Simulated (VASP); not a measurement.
Runs of VASP 6.6.1 on Ba2Al. The structure is that of space group Fm-3m (No. 225), or close to it. The cells are those of the table. 

```csv
task,cell,k mesh,cutoff (eV),gap on the mesh (eV),pressure (GPa),relaxed volume (Å³/atom)
relaxation of cell and atoms,"relaxed from a = 5.001 Å, angles 60.0°, 3 atoms",4 × 4 × 4,500,none,0.0,48.58
single point,"a = 5.001 Å, angles 60.0°, 3 atoms",4 × 4 × 4,500,none,18.9,-
single point,"a = 5.883 Å, angles 60.0°, 3 atoms",10 × 10 × 10,500,none,0.2,-
single point,"a = 5.883 Å, angles 60.0°, 3 atoms",10 × 10 × 10,520,none,0.2,-
relaxation of cell and atoms,"relaxed from a = 5.876 Å, angles 60.0°, 3 atoms",10 × 10 × 10,600,none,0.0,(a)
```

Alike in all rows: level PBE; potentials or basis VASP PAW PBE potentials, release 64 (Ba_sv, Al); no spin polarisation; smearing gaussian 0.1 eV.

Question: Estimate the missing entries.

Answer: (a) 48.53.

Caveats: some runs use coarse meshes; spin-orbit coupling is left out, which moves the levels of the heavy elements; the volume moved by over 15 % at a fixed basis, so the end points are rough (at least some runs).

A k mesh can miss the band edges, and the runs leave out spin-orbit coupling on Ba.

A gap of «none» marks levels without a gap at the run's occupations.

Wall time of the runs with 3 atoms in the input: PBE single point (3 runs), 15 s to 2.3 min each; PBE cell relaxation (2 runs), 48 s to 7.1 min each. They ran on one MPI rank of Intel Xeon 8481C or Intel Xeon Platinum 8259CL (Skylake/Cascade Lake). Launch command: `mpirun -np 1 vasp_std > vasp.out`. This isn't a like-for-like benchmark. The hosts were shared with other jobs, which can slow a run.
